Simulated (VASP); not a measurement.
# PbSO in VASP: single point with HSE06

Aim: the single point of PbSO with HSE06.

All numbers are computed with VASP 6.6.1; they aren't measurements. Logs are shortened: lines on timing, memory, paths and dates and some standing lists are left out, and cuts for length are marked.

## (1) The cell of the first run

The cell holds a slab with vacuum, 3 atoms: a = 3.601 Å, b = 3.601 Å, c = 29.366 Å, α = 90.00°, β = 90.00°, γ = 120.00°.

## (2) Single point, HSE06

File POSCAR:

```
PbSO
1.0
    3.6008601086      0.0000000000      0.0000000000
   -1.8004300543      3.1184363295      0.0000000000
    0.0000000000      0.0000000000     29.3658943288
Pb O S
1 1 1
Direct
    0.0000000000      0.0000000000      0.3136998290
    0.3333333333      0.6666666667      0.3459465917
    0.6666666667      0.3333333333      0.2597875219
```

File INCAR.step1:

```
SYSTEM = PbSO
PREC = Accurate ; ENCUT = 520
EDIFF = 1E-5 ; ISMEAR = 0
SIGMA = 0.01 ; LREAL = .False.
LASPH = .True. ; NELM = 100
ALGO = Normal ; ISIF = 2
LWAVE = .True. ; LCHARG = .False.
LDIPOL = .True. ; IDIPOL = 3
DIPOL = 0.5 0.5 0.306 ; GGA = PE
NBANDS = 20
```

File INCAR.step2:

```
SYSTEM = PbSO
PREC = Accurate ; ENCUT = 520
EDIFF = 1E-6 ; ISMEAR = 0
SIGMA = 0.01 ; LREAL = .False.
LASPH = .True. ; NELM = 100
ALGO = Normal ; ISIF = 2
LWAVE = .False. ; LCHARG = .False.
LDIPOL = .True. ; IDIPOL = 3
DIPOL = 0.5 0.5 0.306 ; GGA = PE
LHFCALC = .True. ; HFSCREEN = 0.2079
PRECFOCK = Normal ; ISTART = 1
NBANDS = 20
```

File KPOINTS:

```
regular mesh
0
Gamma
  6 6 1
  0 0 0
```

Potentials or basis: VASP PAW PBE potentials, release 64 (Pb_d, O, S).

Command:

```bash
$ cat potpaw_PBE.64/Pb_d/POTCAR potpaw_PBE.64/O/POTCAR potpaw_PBE.64/S/POTCAR > POTCAR
$ cp INCAR.step1 INCAR
$ mpirun -np 1 vasp_std > vasp.out
$ cp INCAR.step2 INCAR
$ mpirun -np 1 vasp_std > vasp.out
```

OUTCAR:

```text
SYSTEM = PbSO
   PREC = Accurate
   ENCUT = 520
   EDIFF = 1E-6
   ISMEAR = 0
   LREAL = .False.
   LASPH = .True.
   NELM = 100
   ISIF = 2
   GGA = PE
   LHFCALC = .True.
   HFSCREEN = 0.2079
   PRECFOCK = Normal
   ISTART = 1

 ion  position               nearest neighbor table
   1  0.000  0.000  0.314-   2 2.28   2 2.28   2 2.28   3 2.61   3 2.61   3 2.61
   2  0.333  0.667  0.346-   1 2.28   1 2.28   1 2.28
   3  0.667  0.333  0.260-   1 2.61   1 2.61   1 2.61

  LATTYP: Found a hexagonal cell.
 ALAT       =     3.6008601086
 C/A-ratio  =     8.1552444258

  Lattice vectors:

 A1 = (   3.6008601086,   0.0000000000,   0.0000000000)
 A2 = (  -1.8004300543,   3.1184363295,   0.0000000000)
 A3 = (   0.0000000000,   0.0000000000,  29.3658943288)

Analysis of symmetry for initial positions (statically):
=====================================================================
 Subroutine PRICEL returns:
 Original cell was already a primitive cell.

 Routine SETGRP: Setting up the symmetry group for a
 hexagonal supercell.

 Subroutine GETGRP returns: Found  6 space group operations
 (whereof  6 operations were pure point group operations)
 out of a pool of 24 trial point group operations.

The static configuration has the point symmetry C_3v.

Analysis of symmetry for dynamics (positions and initial velocities):
=====================================================================
 Subroutine PRICEL returns:
 Original cell was already a primitive cell.

 Routine SETGRP: Setting up the symmetry group for a
 hexagonal supercell.

 Subroutine GETGRP returns: Found  6 space group operations
 (whereof  6 operations were pure point group operations)
 out of a pool of 24 trial point group operations.

The dynamic configuration has the point symmetry C_3v.

 Subroutine INISYM returns: Found  6 space group operations
 (whereof  6 operations are pure point group operations),
 and found     1 'primitive' translations

----------------------------------------------------------------------------------------

                                     Primitive cell

  volume of cell :     329.7512

  direct lattice vectors                    reciprocal lattice vectors
     3.600860109  0.000000000  0.000000000     0.277711427  0.160336767  0.000000000
    -1.800430054  3.118436330  0.000000000     0.000000000  0.320673535  0.000000000
     0.000000000  0.000000000 29.365894329     0.000000000  0.000000000  0.034053109

  length of vectors
     3.600860109  3.600860109 29.365894329     0.320673535  0.320673535  0.034053109

  position of ions in fractional coordinates (direct lattice)
     0.000000000  0.000000000  0.313699829
     0.333333333  0.666666667  0.345946592
     0.666666667  0.333333333  0.259787522

  ion indices of the primitive-cell ions
   primitive index   ion index
                 1           1
                 2           2
                 3           3

----------------------------------------------------------------------------------------

 KPOINTS: regular mesh

Automatic generation of k-mesh.
 Grid dimensions read from file:
 generate k-points for:    6    6    1

 Generating k-lattice:

  Cartesian coordinates                     Fractional coordinates (reciprocal lattice)
     0.046285238  0.026722795  0.000000000     0.166666667  0.000000000  0.000000000
     0.000000000  0.053445589  0.000000000     0.000000000  0.166666667  0.000000000
     0.000000000  0.000000000  0.034053109     0.000000000  0.000000000  1.000000000

  Length of vectors
     0.053445589  0.053445589  0.034053109

  Shift w.r.t. Gamma in fractional coordinates (k-lattice)
     0.000000000  0.000000000  0.000000000

 Subroutine IBZKPT returns following result:
 ===========================================

 Found      7 irreducible k-points:

 Following reciprocal coordinates:
            Coordinates               Weight
  0.000000  0.000000  0.000000      1.000000
  0.166667 -0.000000  0.000000      6.000000
  0.333333 -0.000000  0.000000      6.000000
  0.500000  0.000000  0.000000      3.000000
  0.166667  0.166667  0.000000      6.000000
  0.333333  0.166667  0.000000     12.000000
  0.333333  0.333333  0.000000      2.000000
   k-points           NKPTS =      7   k-points in BZ     NKDIM =     36   number of bands    NBANDS=     20
   number of dos      NEDOS =    301   number of ions     NIONS =      3
   total plane-waves  NPLWV = 175616
   dimension x,y,z NGX =    28 NGY =   28 NGZ =  224
   dimension x,y,z NGXF=    56 NGYF=   56 NGZF=  448
   ions per type =               1   1   1
   NGX,Y,Z   is equivalent  to a cutoff of  12.93, 12.93, 12.68 a.u.
   NGXF,Y,Z  is equivalent  to a cutoff of  25.85, 25.85, 25.36 a.u.
 SYSTEM =  PbSO
   PREC   = accura    normal or accurate (medium, high low for compatibility)
   ISTART =      1    job   : 0-new  1-cont  2-samecut
   ICHARG =      0    charge: 1-file 2-atom 10-const
   ISPIN  =      1    spin polarized calculation?
   LNONCOLLINEAR =      F non collinear calculations
   LSORBIT =      F    spin-orbit coupling
   LASPH  =      T    aspherical Exc in radial PAW
   ENCUT  =  520.0 eV  38.22 Ry    6.18 a.u.   6.70  6.70 54.60*2*pi/ulx,y,z
   NELM   =    100;   NELMIN=  2; NELMDL=  0     # of ELM steps
   EDIFF  = 0.1E-05   stopping-criterion for ELM
   LREAL  =      F    real-space projection
   EDIFFG = 0.1E-04   stopping-criterion for IOM
   NSW    =      0    number of steps for IOM
   IBRION =     -1    ionic relax: 0-MD 1-quasi-New 2-CG
   NFREE  =      0    steps in history (QN), initial steepest desc. (CG)
   ISIF   =      2    stress and relaxation
   ISYM   =      3    0-nonsym 1-usesym 2-fastsym
   POTIM  = 0.5000    time-step for ionic-motion
   TEBEG  =    0.0;   TEEND  =   0.0 temperature during run
   PSTRESS=    0.0 pullay stress
   NELECT =      26.0000    total number of electrons
   NUPDOWN=      -1.0000    fix difference up-down
   EMIN   =  10.00;   EMAX   =-10.00  energy-range for DOS
   EFERMI =   0.00;   METHOD = LEGACY
   ISMEAR =     0;   SIGMA  =   0.01  broadening in eV -4-tet -1-fermi 0-gaus
   EFERMI_NEDOS =   21; number of points for ismear=-14 and -15
   IALGO  =     38    algorithm
   IMIX   =      1    mixing-type and parameters
     AMIX     =   0.40;   BMIX     =  1.00
     AMIX_MAG =   1.60;   BMIX_MAG =  1.00
  volume/ion in A,a.u.               =     109.92       741.76
  Fermi-wavevector in a.u.,A,eV,Ry     =   0.702000  1.326588  6.705007  0.492804
  Thomas-Fermi vector in A             =   1.786580
   LORBIT       =      0    0 simple, 1 ext, 2 COOP (PROOUT), +10 PAW based schemes
   GGA     = PE    functional components
   LHFCALC =     T    Hartree Fock is set to
   PRECFOCK=normal    Normal, Fast or Accurate (Low or Medium for compatibility)
   ENCUT4O =  -1.0   cutoff for four orbital integrals eV
   NKREDX  =     1    reduce k-point grid by
   NKREDY  =     1    reduce k-point grid by
   NKREDZ  =     1    reduce k-point grid by
   AEXX    =    0.2500 exact exchange contribution
   HFSCREEN=    0.2079 screening length (either q_TF or 0.3 A-1)
   HFSCREENC=   0.2079 screening length for correlation (either q_TF or 0.3 A-1)
   ENCUTFOCK=  -1.0 apply spherical cutoff to Coloumb kernel
   IVDW    =     0    specifies the selected vdW correction
   LEPSILON=     F    determine dielectric tensor
   LRPA    =     F    only Hartree local field effects (RPA)
 non-spin polarized calculation
 Gauss-broadening in eV      SIGMA  =   0.01
  energy-cutoff  :      520.00
  volume of cell :      329.75
 maximum number of plane-waves:      8953
 NGX is ok and might be reduce to    28
  NGX = 24; NGY = 24; NGZ =180

 number of electron      25.9999997 magnetization

 dipolmoment           0.000000      0.000000      0.011824 electrons x Angstroem

 Free energy of the ion-electron system (eV)
  ---------------------------------------------------
  ext. energy  EPLUGINS =         0.00000000
  ---------------------------------------------------
  free energy    TOTEN  =       -16.77552859 eV

  energy without entropy =      -16.77552859  energy(sigma->0) =      -16.77552859

 E-fermi :  -5.1039     XC(G=0):  -1.7485

 val. band max:       -5.1558928861   @ k =   0.0000   0.0000   0.0000
 cond. band min:      -4.2499686041   @ k =   0.0000   0.0000   0.0000
 fundamental gap:      0.9059242820
 Fermi energy:        -5.1039035958

 k-point     1 :       0.0000    0.0000    0.0000
  band No.  band energies     occupation
      1     -24.9970      2.00000
      2     -23.1267      2.00000
      3     -23.1267      2.00000
      4     -22.9020      2.00000
      5     -22.9020      2.00000
      6     -22.8361      2.00000
[... 12 lines left out ...]
     19       2.3653      0.00000
     20       2.8660      0.00000

 k-point     2 :       0.1667   -0.0000    0.0000
  band No.  band energies     occupation
      1     -25.0017      2.00000
      2     -23.1155      2.00000
      3     -23.0833      2.00000
      4     -22.9367      2.00000
      5     -22.8948      2.00000
      6     -22.7162      2.00000
[... 12 lines left out ...]
     19       2.7484      0.00000
     20       2.8676      0.00000

 k-point     3 :       0.3333   -0.0000    0.0000
  band No.  band energies     occupation
      1     -25.0750      2.00000
      2     -23.0393      2.00000
      3     -23.0378      2.00000
      4     -22.9253      2.00000
      5     -22.8338      2.00000
      6     -22.4495      2.00000
[... 12 lines left out ...]
     19       3.8264      0.00000
     20       4.0138      0.00000

 k-point     4 :       0.5000    0.0000    0.0000
  band No.  band energies     occupation
      1     -25.1319      2.00000
      2     -23.0480      2.00000
      3     -23.0368      2.00000
      4     -22.8658      2.00000
      5     -22.7818      2.00000
      6     -22.2452      2.00000
[... 12 lines left out ...]
     19       4.8862      0.00000
     20       5.3368      0.00000

 k-point     5 :       0.1667    0.1667    0.0000
  band No.  band energies     occupation
      1     -25.0425      2.00000
      2     -23.1476      2.00000
      3     -22.9854      2.00000
      4     -22.9622      2.00000
      5     -22.8531      2.00000
      6     -22.4766      2.00000
[... 12 lines left out ...]
     19       3.4373      0.00000
     20       3.6174      0.00000

 k-point     6 :       0.3333    0.1667    0.0000
  band No.  band energies     occupation
      1     -25.1065      2.00000
      2     -23.1757      2.00000
      3     -22.9979      2.00000
      4     -22.9016      2.00000
      5     -22.8275      2.00000
      6     -22.0858      2.00000
[... 12 lines left out ...]
     19       4.5700      0.00000
     20       4.8723      0.00000

 k-point     7 :       0.3333    0.3333    0.0000
  band No.  band energies     occupation
      1     -25.1093      2.00000
      2     -23.2745      2.00000
      3     -22.9399      2.00000
      4     -22.8918      2.00000
      5     -22.8884      2.00000
      6     -21.8307      2.00000
[... 12 lines left out ...]
     19       5.7185      0.00000
     20       5.7954      0.00000

------------------------ aborting loop because EDIFF is reached ----------------------------------------

 vacuum level on the upper side and lower side of the slab       (xc-potential included)         0.088        -0.097

  FORCE on cell =-STRESS in cart. coord.  units (eV):
  Direction    XX          YY          ZZ          XY          YZ          ZX
  --------------------------------------------------------------------------------------
  -------------------------------------------------------------------------------------
  Total       -0.8391751     -0.8391751     -0.7709145      0.0000000      0.0000000      0.0000000
  in kB       -4.0773387     -4.0773387     -3.7456778      0.0000000      0.0000000      0.0000000
  external PRESSURE =      -3.9667851 kB  Pullay stress =       0.0000000 kB

 VOLUME and BASIS-vectors are now :
 -----------------------------------------------------------------------------
  energy-cutoff  :      520.00
  volume of cell :      329.75
      direct lattice vectors                 reciprocal lattice vectors
     3.600860109  0.000000000  0.000000000     0.277711427  0.160336767  0.000000000
    -1.800430054  3.118436330  0.000000000     0.000000000  0.320673535  0.000000000
     0.000000000  0.000000000 29.365894329     0.000000000  0.000000000  0.034053109

 POSITION                                       TOTAL-FORCE (eV/Angst)
 -----------------------------------------------------------------------------------
      0.00000      0.00000      9.21208        -0.000000     -0.000000     -0.113479
     -0.00000      2.07896     10.15903         0.000000      0.000000     -0.214372
      1.80043      1.03948      7.62889         0.000000     -0.000000      0.327851
 -----------------------------------------------------------------------------------
    total drift:                               -0.000000      0.000005     -0.000595

  FREE ENERGIE OF THE ION-ELECTRON SYSTEM (eV)
  ---------------------------------------------------
  free  energy   TOTEN  =       -16.7755285889 eV

  energy  without entropy=      -16.7755285889  energy(sigma->0) =      -16.77552859

 vacuum level on the upper side and lower side of the slab         2.017         1.829
```

Wall time 41 min (1 thread of AMD EPYC 7R13 (Zen 3), shared host); peak memory 0.58 GiB.

Results:

| Item | Value |
| --- | --- |
| Free energy | -16.7755 eV |
| Largest force | 0.328 eV/Å |
| Band gap on the k mesh | 0.91 eV |

Forces on the atoms (eV/Å):
```
Pb   0.000  0.000 -0.113
O    0.000  0.000 -0.214
S    0.000  0.000  0.328
```

Levels at points of the mesh, in eV from the valence-band top:
```
           k point  band 9  band 10  band 11  band 12  band 13  band 14  band 15  band 16  band 17  band 18
(0.00, 0.00, 0.00)   -2.48    -2.48    -1.86     0.00     0.00     0.91     5.18     6.82     6.90     7.22
(0.50, 0.00, 0.00)   -4.89    -3.63    -2.57    -1.11    -0.53     1.74     5.88     7.77     8.74     9.32
```

Caveat: the PAW data sets were made with another functional, which shifts forces and pressure a little; spin-orbit coupling is left out, which moves the levels of the heavy elements.
